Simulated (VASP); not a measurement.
# Sn2Ge (P6_3/mmc) in VASP: relaxation of cell and atoms with PBEsol

Aim: the relaxation of cell and atoms of Sn2Ge with PBEsol.

Everything below comes from runs of VASP 6.6.1. Logs are shortened: lines on timing, memory, paths and dates and some standing lists are left out, and cuts for length are marked.

### 1 The cell of the first run

Symmetry: P6_3/mmc, No. 194, hexagonal system. The conventional cell has a = 5.150 Å, b = 5.150 Å, c = 6.162 Å, α = 90.00°, β = 90.00°, γ = 120.00°. Sn (site symmetry -6m2) has 5 Ge at 2.97 to 3.08 Å and 6 Sn at 3.35 Å within 3.9 Å. Sn (site symmetry -3m) has 8 Sn at 3.08 to 3.35 Å and 6 Ge at 3.35 Å within 4.1 Å. Within 3.9 Å of Ge (site symmetry -6m2) lie 11 Sn at 2.97 to 3.35 Å.

### 2 Relaxation of cell and atoms, PBEsol

INCAR

```
SYSTEM = Sn2Ge
PREC = Accurate
ENCUT = 600
EDIFF = 1E-7
ISMEAR = 0
SIGMA = 0.1
LREAL = .FALSE.
LASPH = .TRUE.
NELM = 80
ALGO = Fast
ISIF = 3
LWAVE = .FALSE.
LCHARG = .FALSE.
GGA = PS
IBRION = 2
NSW = 80
EDIFFG = -0.01
```

KPOINTS

```
regular mesh
0
G
  12 12 6
  0 0 0
```

POSCAR

```
Sn2Ge
1.0
    5.1496619145      0.0000000000      0.0000000000
   -2.5748309572      4.4597380388      0.0000000000
    0.0000000000      0.0000000000      6.1621956222
Sn Ge
4 2
Direct
    0.6666666667      0.3333333333      0.2500000000
    0.3333333333      0.6666666667      0.7500000000
    0.0000000000      0.0000000000      0.0000000000
    0.0000000000      0.0000000000      0.5000000000
    0.6666666667      0.3333333333      0.7500000000
    0.3333333333      0.6666666667      0.2500000000
```

Potentials or basis: VASP PAW PBE potentials, release 64 (Sn_d, Ge_d).

Started as:

```bash
cat potpaw_PBE.64/Sn_d/POTCAR potpaw_PBE.64/Ge_d/POTCAR > POTCAR
mpirun -np 1 vasp_std > vasp.out
```

OUTCAR:

```text
SYSTEM = Sn2Ge
   PREC = Accurate
   ENCUT = 600
   EDIFF = 1E-7
   ISMEAR = 0
   LREAL = .FALSE.
   LASPH = .TRUE.
   NELM = 80
   ISIF = 3
   GGA = PS
   IBRION = 2
   NSW = 80
   EDIFFG = -0.01

 ion  position               nearest neighbor table
   1  0.667  0.333  0.250-   6 2.97   6 2.97   6 2.97   5 3.08   5 3.08   3 3.35   4 3.35   3 3.35
                             4 3.35   3 3.35   4 3.35
   2  0.333  0.667  0.750-   5 2.97   5 2.97   5 2.97   6 3.08   6 3.08   3 3.35   4 3.35   4 3.35
                             3 3.35   4 3.35   3 3.35
   3  0.000  0.000  0.000-   4 3.08   4 3.08   1 3.35   2 3.35   2 3.35   1 3.35   1 3.35   2 3.35

   4  0.000  0.000  0.500-   3 3.08   3 3.08   1 3.35   2 3.35   2 3.35   1 3.35   1 3.35   2 3.35

   5  0.667  0.333  0.750-   2 2.97   2 2.97   2 2.97   1 3.08   1 3.08
   6  0.333  0.667  0.250-   1 2.97   1 2.97   1 2.97   2 3.08   2 3.08

  LATTYP: Found a hexagonal cell.
 ALAT       =     5.1496619145
 C/A-ratio  =     1.1966213947

  Lattice vectors:

 A1 = (   5.1496619145,   0.0000000000,   0.0000000000)
 A2 = (  -2.5748309572,   4.4597380388,   0.0000000000)
 A3 = (   0.0000000000,   0.0000000000,   6.1621956222)

Analysis of symmetry for initial positions (statically):
=====================================================================
 Subroutine PRICEL returns:
 Original cell was already a primitive cell.

 Routine SETGRP: Setting up the symmetry group for a
 hexagonal supercell.

 Subroutine GETGRP returns: Found 24 space group operations
 (whereof 12 operations were pure point group operations)
 out of a pool of 24 trial point group operations.

The static configuration has the point symmetry D_3d.
 The point group associated with its full space group is D_6h.

Analysis of symmetry for dynamics (positions and initial velocities):
=====================================================================
 Subroutine PRICEL returns:
 Original cell was already a primitive cell.

 Routine SETGRP: Setting up the symmetry group for a
 hexagonal supercell.

 Subroutine GETGRP returns: Found 24 space group operations
 (whereof 12 operations were pure point group operations)
 out of a pool of 24 trial point group operations.

The dynamic configuration has the point symmetry D_3d.
 The point group associated with its full space group is D_6h.

 Subroutine INISYM returns: Found 24 space group operations
 (whereof 12 operations are pure point group operations),
 and found     1 'primitive' translations

[... 108 lines left out ...]
   ISIF   =      3    stress and relaxation
   ISYM   =      2    0-nonsym 1-usesym 2-fastsym
   POTIM  = 0.5000    time-step for ionic-motion
   TEBEG  =    0.0;   TEEND  =   0.0 temperature during run
   PSTRESS=    0.0 pullay stress
   NELECT =      84.0000    total number of electrons
   NUPDOWN=      -1.0000    fix difference up-down
   EMIN   =  10.00;   EMAX   =-10.00  energy-range for DOS
   EFERMI =   0.00;   METHOD = LEGACY
   ISMEAR =     0;   SIGMA  =   0.10  broadening in eV -4-tet -1-fermi 0-gaus
   EFERMI_NEDOS =   21; number of points for ismear=-14 and -15
   IALGO  =     68    algorithm
   IMIX   =      4    mixing-type and parameters
     AMIX     =   0.40;   BMIX     =  1.00
     AMIX_MAG =   1.60;   BMIX_MAG =  1.00
  volume/ion in A,a.u.               =      23.59       159.17
  Fermi-wavevector in a.u.,A,eV,Ry     =   1.375815  2.599914 25.754022  1.892867
  Thomas-Fermi vector in A             =   2.501117
   LORBIT       =      0    0 simple, 1 ext, 2 COOP (PROOUT), +10 PAW based schemes
   GGA     = PS    functional components
   LHFCALC =     F    Hartree Fock is set to
   AEXX    =    0.0000 exact exchange contribution
   IVDW    =     0    specifies the selected vdW correction
   LEPSILON=     F    determine dielectric tensor
   LRPA    =     F    only Hartree local field effects (RPA)
 conjugate gradient relaxation of ions
 non-spin polarized calculation
 RMM-DIIS sequential band-by-band and
 Gauss-broadening in eV      SIGMA  =   0.10
  energy-cutoff  :      600.00
  volume of cell :      141.52
 maximum number of plane-waves:      4788
 NGX is ok and might be reduce to    42
   NGX = 21   NGY = 21   NGZ = 25

--------------------------------------- Ionic step        1  -------------------------------------------

 number of electron      83.9999978 magnetization

 Free energy of the ion-electron system (eV)
  ---------------------------------------------------
  ext. energy  EPLUGINS =         0.00000000
  ---------------------------------------------------
  free energy    TOTEN  =       -26.20946070 eV

  energy without entropy =      -26.19755058  energy(sigma->0) =      -26.20350564

------------------------ aborting loop because EDIFF is reached ----------------------------------------

  FORCE on cell =-STRESS in cart. coord.  units (eV):
  Direction    XX          YY          ZZ          XY          YZ          ZX
  --------------------------------------------------------------------------------------
  -------------------------------------------------------------------------------------
  Total       -0.1580619     -0.1580619     -0.0094305     -0.0000000      0.0000000      0.0000000
  in kB       -1.7894275     -1.7894275     -0.1067634     -0.0000000      0.0000000      0.0000000
  external PRESSURE =      -1.2285395 kB  Pullay stress =       0.0000000 kB
[... 147 lines left out ...]
--------------------------------------- Ionic step        5  -------------------------------------------

 number of electron      83.9999974 magnetization

 Free energy of the ion-electron system (eV)
  ---------------------------------------------------
  ext. energy  EPLUGINS =         0.00000000
  ---------------------------------------------------
  free energy    TOTEN  =       -26.20969534 eV

  energy without entropy =      -26.19803954  energy(sigma->0) =      -26.20386744

 E-fermi :   8.0748     XC(G=0): -10.9240

 val. band max:        8.0683135876   @ k =   0.1667  -0.0000   0.1667
 cond. band min:       8.0852842542   @ k =   0.2500   0.0000   0.3333
 fundamental gap:      0.0169706666
 Fermi energy:         8.0747996730

 k-point     1 :       0.0000    0.0000    0.0000
  band No.  band energies     occupation
      1     -16.5130      2.00000
      2     -16.5130      2.00000
      3     -16.5126      2.00000
      4     -16.5126      2.00000
      5     -16.5125      2.00000
      6     -16.5115      2.00000
[... 1261 lines left out ...]
     49      11.9141      0.00000
     50      12.1350      0.00000

 [... further k-points ...]
[... 5 lines left out ...]
  --------------------------------------------------------------------------------------
  -------------------------------------------------------------------------------------
  Total       -0.0088514     -0.0088514      0.0277784     -0.0000000     -0.0000000      0.0000000
  in kB       -0.1004192     -0.1004192      0.3151451     -0.0000000     -0.0000000      0.0000000
  external PRESSURE =       0.0381022 kB  Pullay stress =       0.0000000 kB
[... 21 lines left out ...]
  FREE ENERGIE OF THE ION-ELECTRON SYSTEM (eV)
  ---------------------------------------------------
  free  energy   TOTEN  =       -26.2096953448 eV

  energy  without entropy=      -26.1980395385  energy(sigma->0) =      -26.20386744

 reached required accuracy - stopping structural energy minimisation
```

CONTCAR:

```text
Sn2Ge
   1.00000000000000
     5.1426441759291999   -0.0000000000000787    0.0000000000000000
    -2.5713220879147358    4.4536604989208461   -0.0000000000000000
    -0.0000000000000000   -0.0000000000000000    6.1659956679638235
  Sn              Ge
     4     2
Direct
     0.6666666667000030    0.3333333332999970    0.2500000000000000
     0.3333333332999970    0.6666666667000030    0.7500000000000000
     0.0000000000000000    1.0000000000000000    0.0000000000000000
     0.0000000000000000    1.0000000000000000    0.5000000000000000
     0.6666666667000030    0.3333333332999970    0.7500000000000000
     0.3333333332999970    0.6666666667000030    0.2500000000000000

  0.00000000E+00  0.00000000E+00  0.00000000E+00
  0.00000000E+00  0.00000000E+00  0.00000000E+00
  0.00000000E+00  0.00000000E+00  0.00000000E+00
  0.00000000E+00  0.00000000E+00  0.00000000E+00
  0.00000000E+00  0.00000000E+00  0.00000000E+00
  0.00000000E+00  0.00000000E+00  0.00000000E+00
```

Wall time 75 min (1 thread of AMD EPYC 9755, shared host); peak memory 0.61 GiB.

Results:

```yaml
Free_energy: -26.2097 eV
Relaxed_volume: 23.54 Å³/atom
Relaxed_cell: a = 5.143 Å, b = 5.143 Å, c = 6.166 Å, α = 90.00°, β = 90.00°, γ = 120.00°
Space_group_after_relaxing_to_0.1_Å: P6_3/mmc (No. 194)
Energy_gained_by_relaxing: 0.0 meV/atom
Ionic_steps: 5
Pressure_after_relaxing: 0.0 GPa
Band_gap_on_the_k_mesh: zero (bands 42 and 43 overlap by 2.75 eV)
```

The path:
| step | energy change (eV) | largest force (eV/Å) | pressure (GPa) | volume (Å³) |
| --- | --- | --- | --- | --- |
| 1 | 0.0000 | 0.0000 | -0.12 | 141.52 |
| 2 | -0.0002 | 0.0000 | 0.04 | 141.15 |
| 3 | -0.0002 | 0.0000 | 0.04 | 141.17 |
| 4 | -0.0002 | 0.0000 | 0.03 | 141.19 |
| 5 | -0.0002 | 0.0000 | 0.00 | 141.22 |

Final structure:
```yaml
crystal:
  lattice:
    - [5.14264, 0.00000, 0.00000]
    - [-2.57132, 4.45366, 0.00000]
    - [0.00000, 0.00000, 6.16600]
  atoms:
    - { symbol: Sn, position: [0.66667, 0.33333, 0.25000] }
    - { symbol: Sn, position: [0.33333, 0.66667, 0.75000] }
    - { symbol: Sn, position: [0.00000, 0.00000, 0.00000] }
    - { symbol: Sn, position: [0.00000, 0.00000, 0.50000] }
    - { symbol: Ge, position: [0.66667, 0.33333, 0.75000] }
    - { symbol: Ge, position: [0.33333, 0.66667, 0.25000] }
```

Caveat: the PAW data sets were made with another functional, which shifts forces and pressure a little; spin-orbit coupling is left out, which moves the levels of the heavy elements.
